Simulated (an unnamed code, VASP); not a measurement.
## NiSb in VASP and in the unnamed code

```
CELL_PARAMETERS angstrom
3.92800 0.00000 0.00000
-1.96400 3.40175 0.00000
0.00000 0.00000 5.12000
ATOMIC_POSITIONS crystal
Sb 0.66667 0.33333 0.75000
Sb 0.33333 0.66667 0.25000
Ni 0.00000 0.00000 0.50000
Ni 0.00000 0.00000 0.00000
```

Alike in both runs: task single point; functional PBE; k mesh 7 × 7 × 5; occupations fermi-dirac, width 0.05 eV; collinear spin; fixed moment 1.5 μB.

```csv
,VASP,unnamed code
version,VASP 6.6.1,unnamed code
potentials or method,"VASP PAW PBE potentials, release 64 (Sb_d_GW, Ni_sv_GW)",unnamed-code PAW
plane-wave cutoff (eV),690,420
valence electrons in the cell,66,66
```

```tsv
	VASP	unnamed code	unnamed code less VASP
pressure (GPa)	6.0	6.3	+0.27
traceless stress, the component that is largest in VASP (GPa)	-1.28	-1.28	+0.001
net moment per atom (μB)	0.38	0.38	0.000
size of the moment on the site where the two differ most (μB)	0.16	0.11	-0.046
```

Site moments also hang on the region over which each program counts them. The functional is the same, so the differences come from potentials, cutoffs and numerics.

Neither program's run includes spin-orbit coupling.

Cost of the runs:

|  | VASP | unnamed code |
| --- | --- | --- |
| wall time | not given | 4.8 s |
| run on | 1 core | 2 threads |
| processor | Intel Xeon Platinum 8488C (Sapphire Rapids) | Arm Neoverse V2 |
| launch command | `mpirun -np 1 vasp_std > vasp.out` | `dft run input.yaml --threads 2 --pin off --max-ram 5632MiB --backend cpu --events-out ev --progress --plain --runs-dir out` |

Each run was timed once on a shared host, so it is rough. A run may also have computed things that aren't shown. The unnamed code was a development build. These times show the scale of the cost.
